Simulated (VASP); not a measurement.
Runs of VASP 6.6.1 on Cr. The structure is that of space group Pm-3m (No. 221), or close to it. The cells are those of the table. This isn't the form of Cr at room conditions, which is bcc.

| cell | gap on the mesh (eV) | pressure (GPa) |
| --- | --- | --- |
| a = 2.286 Å, 1 atom | none | 11.5 |
| a = 2.318 Å, 1 atom | none | 2.2 |
| a = 2.348 Å, 1 atom | none | -5.5 |
| a = 2.407 Å, 1 atom | none | (b) |
| a = 2.378 Å, 1 atom | none | (a) |

Alike in all rows: task single point; level r2SCAN; potentials or basis VASP PAW PBE potentials, release 64 (Cr_pv); no spin polarisation; k mesh 15 × 15 × 15; cutoff (eV) 550; smearing fermi-dirac 0.1 eV.

Task: Fill in the values left out.

Result: (a) -11.9; (b) -17.0.

Caveats: the PAW data sets were made with another functional, which shifts forces and pressure a little; the run has no spin polarisation; the cell stands under tension (at least some runs); the cell stands under pressure (at least some runs).

A gap of «none» marks levels without a gap at the run's occupations.

Timing: 5 timed runs behind this (r2SCAN single point) took 40 to 57 s of wall time each (median 47 s), on one MPI rank of AMD EPYC (Zen 4) or Intel Xeon (Emerald Rapids). Launch command: `mpirun -np 1 vasp_std > vasp.out`. The hosts were shared with other jobs, which can slow a run.
